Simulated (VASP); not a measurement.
Input of a VASP 6.6.1 run:

INCAR

```
SYSTEM = NbAs
PREC = Accurate
ENCUT = 500
EDIFF = 1E-6
ISMEAR = 0
SIGMA = 0.1
LREAL = .FALSE.
LASPH = .TRUE.
NELM = 120
ALGO = Normal
ISIF = 2
LWAVE = .FALSE.
LCHARG = .TRUE.
GGA = PS
LELF = .TRUE.
LVHAR = .TRUE.
NBANDS = 16
GGA_COMPAT = .FALSE.
```

Contents of KPOINTS:

```
Automatic mesh
0
G
  12 12 12
  0 0 0
```

POSCAR

```
NbAs
1.0
    0.0000000000      2.7936234200      2.7936234200
    2.7936234200      0.0000000000      2.7936234200
    2.7936234200      2.7936234200      0.0000000000
Nb As
1 1
Direct
    0.0000000000      0.0000000000      0.0000000000
    0.2500000000      0.2500000000      0.2500000000
```

Potentials or basis: VASP PAW PBE potentials, release 64 (Nb_sv, As).

Command:

```console
$ cat potpaw_PBE.64/Nb_sv/POTCAR potpaw_PBE.64/As/POTCAR > POTCAR
$ mpirun -np 1 vasp_std > vasp.out
```

**Question.** What does it give for the pressure?

**Answer.** 10.3 GPa.

**Question.** Predict the band gap on the k mesh.

**Answer.** Zero (bands 9 and 10 overlap by 0.60 eV).

Caveat: the cell stands under pressure; the PAW data sets were made with another functional, which shifts forces and pressure a little.

Timing: the PBEsol single point behind this (2 atoms in its input) took 52 s of wall time on one MPI rank of Intel Xeon (Emerald Rapids). The host was shared with other jobs.
